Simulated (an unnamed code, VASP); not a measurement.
RbBr: VASP beside the unnamed code

```
Rb Br
1.0
     4.19290    0.00000    0.00000
     0.00000    4.19290    0.00000
     0.00000    0.00000    4.19290
Rb Br
1 1
Cartesian
  0.1847 -0.0855 0.5644
  1.9117 2.1819 1.5320
```

Change from the starting cell: atom 2 moved 1.20 Å; relaxed back.

Alike in both runs: task relaxation of cell and atoms; functional PBE; k mesh 6 × 6 × 6; occupations gaussian, width 0.05 eV; no spin polarisation.

```csv
,VASP,unnamed code
version,VASP 6.6.1,unnamed code
potentials or method,"VASP PAW PBE potentials, release 64 (Rb_sv, Br)","scalar-relativistic, plane waves, PAW"
plane-wave cutoff (eV),600,420
valence electrons in the cell,16,16
```

|  | VASP | unnamed code | unnamed code less VASP |
| --- | --- | --- | --- |
| gap on the k mesh at the Fermi level, each at its own relaxed structure (eV) | 3.94 | 3.92 | -0.019 |
| relaxed volume (Å³/atom) | 43.26 | 36.93 | -6.332 |
| relaxed length of the cell vector where the two differ most in proportion (Å) | 4.778 | 4.194 | -0.5840 |

One of these differences is far larger than is usual between the two programs; its cause wasn't traced.

Noted on VASP's run: the volume moved by over 15 %.

How long it took:

|  | VASP | unnamed code |
| --- | --- | --- |
| wall time | not given | 61 s |
| run on | 1 core | 1 thread |
| processor | Intel Xeon Platinum 8488C (Sapphire Rapids) | Arm Neoverse V2 |
| launch command | `mpirun -np 1 vasp_std > vasp.out` | `dft run input.yaml --threads 1 --pin off --max-ram 2560MiB --backend cpu --events-out ev --progress --plain --runs-dir out` |

Each run was timed once on a host shared with other jobs, which can slow it. The unnamed code's time covers its whole relaxation, of 6 steps. The unnamed code was a development build. These times show the scale of the cost.
